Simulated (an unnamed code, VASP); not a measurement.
## One calculation of Ge, two programs

Contents of INCAR:

```
SYSTEM = Ge
ALGO = Normal
DIPOL = 0.5 0.5 0.310
EDIFF = 1E-6
ENCUT = 410
GGA = CA
GGA_COMPAT = .False.
IDIPOL = 3
ISIF = 2
ISMEAR = 0
ISYM = 0
LASPH = .True.
LCHARG = .False.
LDIPOL = .True.
LREAL = .False.
LWAVE = .False.
NBANDS = 36
NELM = 120
NELMDL = -8
PREC = Accurate
SIGMA = 0.1
```

File KPOINTS:

```
k-points
0
Gamma
  9 9 1
  0 0 0
```

POSCAR

```
Ge
1.0
    3.9749475856      0.0000000000      0.0000000000
   -1.9874737928      3.4424055879      0.0000000000
    0.0000000000      0.0000000000     19.6181517136
Ge
4
Direct
    0.3333333333      0.6666666667      0.2038928059
    0.0000000000      0.0000000000      0.2452515838
    0.0000000000      0.0000000000      0.3764881450
    0.6666666667      0.3333333333      0.4138081830
```

Input for the unnamed code:

```yaml
crystal:
  lattice:
    - [3.9749475856, 0.0, 0.0]
    - [-1.9874737928, 3.4424055879, 0.0]
    - [0.0, 0.0, 19.6181517136]
  atoms:
    - { symbol: Ge, position: [0.3333333333, 0.6666666667, 0.2038928059] }
    - { symbol: Ge, position: [0.0, 0.0, 0.2452515838] }
    - { symbol: Ge, position: [0.0, 0.0, 0.376488145] }
    - { symbol: Ge, position: [0.6666666667, 0.3333333333, 0.413808183] }
  symmetry: { detect: false }
kpoints:
  mp_grid: { grid: [9, 9, 1] }
hamiltonian:
  xc: lda
  pseudopotentials: { kind: paw, paw: { folder: soft_1 } }
scf:
  occupations: { method: gaussian, width: 0.005 }
output:
  forces: true
  eigenvalues: true
efield:
  axis: 3
  dipole_correction: true
  ramp_width: 0.04
```

Alike in both runs: task single point; functional LDA; k mesh 9 × 9 × 1; no spin polarisation.

```csv
,VASP,unnamed code
version,VASP 6.6.1,unnamed code
potentials or method,"VASP PAW LDA potentials, release 64 (Ge_d)","scalar-relativistic, plane waves, PAW"
plane-wave cutoff (eV),410,420
occupations,"gaussian, width 0.1 eV","gaussian, width 0.005 eV"
valence electrons in the cell,56,56
```

|  | VASP | unnamed code | unnamed code less VASP |
| --- | --- | --- | --- |
| rms of the force components (eV/Å) | 0.118 | 0.116 | -0.0017 |

The unnamed code warns that its potentials were made for another functional, while VASP's fit it. LDA's correlation is that of Perdew and Zunger in VASP and of Perdew and Wang (1992) in the unnamed code. Atom by atom the forces differ by 0.004 eV/Å (rms over components).

How long it took:

|  | unnamed code | VASP |
| --- | --- | --- |
| wall time | 21 s | not given |
| run on | 2 threads | 1 core |
| processor | Arm Neoverse V1 | Intel Xeon |
| launch command | `dft run input.yaml --threads 2 --pin off --max-ram 6144MiB --backend cpu --events-out ev --progress --plain --runs-dir out` | `mpirun -np 1 vasp_std > vasp.out` |

Each run was timed once on a shared host, so it is rough. A run may also have computed things that aren't shown. The unnamed code was a development build.
